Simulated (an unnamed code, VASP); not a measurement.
# Two plane-wave programs on SnO2

```
Sn O
1.0
     1.75368   -4.24353    0.00000
     1.75368    4.24353    0.00000
     0.00000    0.00000    3.45488
Sn O
1 2
Cartesian
  1.7537 0.0000 0.0000
  1.7537 3.4836 1.7274
  1.7537 -3.4836 1.7274
```

Change from the starting cell: species swapped into the CsO2 type (Cmmm, No. 65).

Alike in both runs: functional PBE; k mesh 4 × 4 × 4; occupations gaussian, width 0.15 eV; no spin polarisation.

The unnamed code relaxed the structure, and its values are those at the end. VASP's run is a single point on that final structure, the one shown.

|  | VASP | unnamed code |
| --- | --- | --- |
| version | VASP 6.6.1 | unnamed code |
| potentials or method | VASP PAW PBE potentials, release 64 (Sn_d, O_h) | scalar-relativistic, plane waves, PAW |
| plane-wave cutoff (eV) | 1340 | 420 |
| valence electrons in the cell | 26 | 26 |

|  | VASP | unnamed code | unnamed code less VASP |
| --- | --- | --- | --- |
| gap on the k mesh at the Fermi level (eV) | 0.36 | 0.36 | +0.001 |
| least direct gap on the mesh (eV) | 0.81 | 0.81 | +0.001 |
| pressure (GPa) | 0.1 | 0.1 | +0.05 |
| rms of the force components (eV/Å) | 0.019 | 0.006 | -0.0135 |

The k mesh is coarse, so the values compare programs but aren't converged.

How long it took:

|  | unnamed code | VASP |
| --- | --- | --- |
| wall time | 19 s | not given |
| run on | 1 thread | 1 core |
| processor | Arm Neoverse V1 | AMD EPYC 7R43 (Zen 3) |
| launch command | `dft run input.yaml --threads 1 --pin off --max-ram 2560MiB --backend cpu --events-out ev --progress --plain --runs-dir out` | `mpirun -np 1 vasp_std > vasp.out` |

Each run was timed once on a shared host, so it is rough. The unnamed code's time covers its whole relaxation, of 15 steps. The unnamed code was a development build. These times show the scale of the cost.
